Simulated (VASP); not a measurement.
# Zn (Im-3m) in VASP: notebook, part 3 of 3

VASP 6.6.1. The steps go on from the part before.

## 5. Electric field gradients, PBE

This run uses another cell than the first one, of 15.37 Å³/atom, 1.063 times its volume.

File INCAR:

```
PREC = Accurate ; ENCUT = 520
EDIFF = 1E-8 ; ISMEAR = -1
SIGMA = 0.05 ; LREAL = F
LASPH = T ; NELM = 100
ALGO = Normal ; ISIF = 2
LWAVE = F ; LCHARG = F
GGA = PE ; LEFG = T
NBANDS = 12
```

File KPOINTS:

```
regular mesh
0
Gamma
  17 17 17
```

File POSCAR:

```
Zn
1.0
   -1.5663937786      1.5663937786      1.5663937786
    1.5663937786     -1.5663937786      1.5663937786
    1.5663937786      1.5663937786     -1.5663937786
Zn
1
Direct
    0.0000000000      0.0000000000      0.0000000000
```

Potentials or basis: VASP PAW PBE potentials, release 64 (Zn).

On the command line:

```sh
> cat potpaw_PBE.64/Zn/POTCAR > POTCAR
> mpirun -np 1 vasp_std > vasp.out
```

OUTCAR:

```text
PREC = Accurate
   ENCUT = 520
   EDIFF = 1E-8
   ISMEAR = -1
   LREAL = F
   LASPH = T
   NELM = 100
   ISIF = 2
   GGA = PE

 ion  position               nearest neighbor table
   1  0.000  0.000  0.000-

  LATTYP: Found a body centered cubic cell.
 ALAT       =     3.1327875572

  Lattice vectors:

 A1 = (  -1.5663937786,   1.5663937786,   1.5663937786)
 A2 = (   1.5663937786,  -1.5663937786,   1.5663937786)
 A3 = (   1.5663937786,   1.5663937786,  -1.5663937786)

Analysis of symmetry for initial positions (statically):
=====================================================================
 Subroutine PRICEL returns:
 Original cell was already a primitive cell.

 Routine SETGRP: Setting up the symmetry group for a
 body centered cubic supercell.

 Subroutine GETGRP returns: Found 48 space group operations
 (whereof 48 operations were pure point group operations)
 out of a pool of 48 trial point group operations.

The static configuration has the point symmetry O_h .

Analysis of symmetry for dynamics (positions and initial velocities):
=====================================================================
 Subroutine PRICEL returns:
 Original cell was already a primitive cell.

 Routine SETGRP: Setting up the symmetry group for a
 body centered cubic supercell.

 Subroutine GETGRP returns: Found 48 space group operations
 (whereof 48 operations were pure point group operations)
 out of a pool of 48 trial point group operations.

The dynamic configuration has the point symmetry O_h .

 Subroutine INISYM returns: Found 48 space group operations
 (whereof 48 operations are pure point group operations),
 and found     1 'primitive' translations

----------------------------------------------------------------------------------------

                                     Primitive cell

  volume of cell :      15.3731

  direct lattice vectors                    reciprocal lattice vectors
    -1.566393779  1.566393779  1.566393779     0.000000000  0.319204536  0.319204536
     1.566393779 -1.566393779  1.566393779     0.319204536  0.000000000  0.319204536
     1.566393779  1.566393779 -1.566393779     0.319204536  0.319204536  0.000000000

  length of vectors
     2.713073609  2.713073609  2.713073609     0.451423385  0.451423385  0.451423385

  position of ions in fractional coordinates (direct lattice)
     0.000000000  0.000000000  0.000000000

  ion indices of the primitive-cell ions
   primitive index   ion index
                 1           1

----------------------------------------------------------------------------------------

 KPOINTS: regular mesh

Automatic generation of k-mesh.
 Grid dimensions read from file:
 generate k-points for:   17   17   17

 Generating k-lattice:

[... 63 lines left out ...]
   EDIFFG = 0.1E-06   stopping-criterion for IOM
   NSW    =      0    number of steps for IOM
   IBRION =     -1    ionic relax: 0-MD 1-quasi-New 2-CG
   NFREE  =      0    steps in history (QN), initial steepest desc. (CG)
   ISIF   =      2    stress and relaxation
   ISYM   =      2    0-nonsym 1-usesym 2-fastsym
   POTIM  = 0.5000    time-step for ionic-motion
   TEBEG  =    0.0;   TEEND  =   0.0 temperature during run
   PSTRESS=    0.0 pullay stress
   NELECT =      12.0000    total number of electrons
   NUPDOWN=      -1.0000    fix difference up-down
   EMIN   =  10.00;   EMAX   =-10.00  energy-range for DOS
   EFERMI =   0.00;   METHOD = LEGACY
   ISMEAR =    -1;   SIGMA  =   0.05  broadening in eV -4-tet -1-fermi 0-gaus
   EFERMI_NEDOS =   21; number of points for ismear=-14 and -15
   IALGO  =     38    algorithm
   IMIX   =      4    mixing-type and parameters
     AMIX     =   0.40;   BMIX     =  1.00
     AMIX_MAG =   1.60;   BMIX_MAG =  1.00
  volume/ion in A,a.u.               =      15.37       103.74
  Fermi-wavevector in a.u.,A,eV,Ry     =   1.507351  2.848480 30.913880  2.272106
  Thomas-Fermi vector in A             =   2.617948
   LORBIT       =      0    0 simple, 1 ext, 2 COOP (PROOUT), +10 PAW based schemes
   GGA     = PE    functional components
   LHFCALC =     F    Hartree Fock is set to
   AEXX    =    0.0000 exact exchange contribution
   IVDW    =     0    specifies the selected vdW correction
   LEPSILON=     F    determine dielectric tensor
   LRPA    =     F    only Hartree local field effects (RPA)
 non-spin polarized calculation
  energy-cutoff  :      520.00
  volume of cell :       15.37
 maximum number of plane-waves:       425
   NGX =  9   NGY =  9   NGZ =  9

 number of electron      12.0000024 magnetization

 Free energy of the ion-electron system (eV)
  ---------------------------------------------------
  ext. energy  EPLUGINS =         0.00000000
  ---------------------------------------------------
  free energy    TOTEN  =        -1.02574708 eV

  energy without entropy =       -1.02329726  energy(sigma->0) =       -1.02452217

 E-fermi :   3.1235     XC(G=0): -11.5100

 val. band max:        3.1088073465   @ k =  -0.4118  -0.4706   0.0588
 cond. band min:       3.2152181412   @ k =   0.3529   0.2941   0.0000
 fundamental gap:      0.1064107947
 Fermi energy:         3.1235452455

 k-point     1 :       0.0000    0.0000    0.0000
  band No.  band energies     occupation
      1      -7.2532      2.00000
      2      -4.6450      2.00000
      3      -4.6450      2.00000
      4      -4.6450      2.00000
      5      -4.1441      2.00000
      6      -4.1441      2.00000
      7      22.1701      0.00000
      8      22.1701      0.00000
      9      22.1701      0.00000
     10      23.8805      0.00000
     11      23.8805      0.00000
     12      23.8805      0.00000
[... 331 lines left out ...]
 k-point    24 :       0.1765    0.1765    0.0000
  band No.  band energies     occupation
      1      -5.1329      2.00000
      2      -4.7405      2.00000
      3      -4.6358      2.00000
      4      -4.2445      2.00000
      5      -4.1093      2.00000
      6      -3.4212      2.00000
      7      10.9739      0.00000
      8      11.3738      0.00000
      9      16.2124      0.00000
     10      22.0615      0.00000
     11      22.7605      0.00000
     12      26.6017      0.00000

 [... further k-points ...]
[... 5 lines left out ...]
  --------------------------------------------------------------------------------------
  -------------------------------------------------------------------------------------
  Total        0.0252882      0.0252882      0.0252882      0.0000000     -0.0000000      0.0000000
  in kB        2.6355174      2.6355174      2.6355174      0.0000000     -0.0000000      0.0000000
  external PRESSURE =       2.6355174 kB  Pullay stress =       0.0000000 kB

 VOLUME and BASIS-vectors are now :
 -----------------------------------------------------------------------------
  energy-cutoff  :      520.00
  volume of cell :       15.37
      direct lattice vectors                 reciprocal lattice vectors
    -1.566393779  1.566393779  1.566393779     0.000000000  0.319204536  0.319204536
     1.566393779 -1.566393779  1.566393779     0.319204536  0.000000000  0.319204536
     1.566393779  1.566393779 -1.566393779     0.319204536  0.319204536  0.000000000

 POSITION                                       TOTAL-FORCE (eV/Angst)
 -----------------------------------------------------------------------------------
      0.00000      0.00000      0.00000        -0.000000      0.000000     -0.000000
 -----------------------------------------------------------------------------------
    total drift:                                0.000000     -0.000000      0.000000

  FREE ENERGIE OF THE ION-ELECTRON SYSTEM (eV)
  ---------------------------------------------------
  free  energy   TOTEN  =        -1.0257470801 eV

  energy  without entropy=       -1.0232972592  energy(sigma->0) =       -1.02452217

 Electric field gradients (V/A^2)
---------------------------------------------------------------------
 ion       V_xx      V_yy      V_zz      V_xy      V_xz      V_yz
---------------------------------------------------------------------
   1      -0.000    -0.000    -0.000    -0.005    -0.005    -0.005
---------------------------------------------------------------------

 Electric field gradients after diagonalization (V/A^2)
 (convention: |V_zz| > |V_xx| > |V_yy|)
----------------------------------------------------------------------
 ion       V_xx      V_yy      V_zz     asymmetry (V_yy - V_xx)/ V_zz
----------------------------------------------------------------------
   1       0.005     0.005    -0.011       0.000
----------------------------------------------------------------------

           NMR quadrupolar parameters

 Cq : quadrupolar parameter    Cq=e*Q*V_zz/h
 eta: asymmetry parameters     (V_yy - V_xx)/ V_zz
 Q  : nuclear electric quadrupole moment in mb (millibarn)
----------------------------------------------------------------------
 ion       Cq(MHz)       eta       Q (mb)
----------------------------------------------------------------------
   1      -0.000       0.000       1.000
----------------------------------------------------------------------
```

stdout:

```text
POSCAR found type information on POSCAR Zn
 POSCAR found :  1 types and       1 ions
 scaLAPACK will be used
 LDA part: xc-table for (Slater+PW92), standard interpolation
 POSCAR, INCAR and KPOINTS ok, starting setup
 FFT: planning ... GRIDC
 FFT: planning ... GRID_SOFT
 FFT: planning ... GRID
 WAVECAR not read
 entering main loop
ion   1
```

Wall time 34 s (1 thread of Intel Xeon Platinum 8259CL at 2.50GHz (Skylake/Cascade Lake), shared host); peak memory 0.14 GiB.

What came out:

```
Free energy            : -1.0257 eV
Pressure               : 0.3 GPa
Band gap on the k mesh : zero (band 6 reaches 6.72 eV, above the bottom of band 7 at 2.19 eV)
```

Levels at points of the mesh, in eV from the Fermi level:
```csv
k point,band 2,band 3,band 4,band 5,band 6,band 7,band 8,band 9,band 10,band 11
"(0.00, 0.00, 0.00)",-7.77,-7.77,-7.77,-7.27,-7.27,19.05,19.05,19.05,20.76,20.76
```

Caveat: without QUAD_EFG the Cq values of the log hold for a quadrupole moment of 1 mb, not for the nuclei.

## 6. Summary

```tsv
cell	gap on the mesh (eV)	pressure (GPa)
a = 2.658 Å, angles 109.5°, 1 atom	none	4.9
a = 2.686 Å, angles 109.5°, 1 atom	none	2.4
a = 2.713 Å, angles 109.5°, 1 atom	none	0.3
```

Alike in all rows: task electric field gradients; level PBE; potentials or basis VASP PAW PBE potentials, release 64 (Zn); no spin polarisation; k mesh 17 × 17 × 17; cutoff (eV) 520; smearing fermi-dirac 0.05 eV.

Total energies depend on the potentials used, so only differences within one code and one set of settings carry meaning.
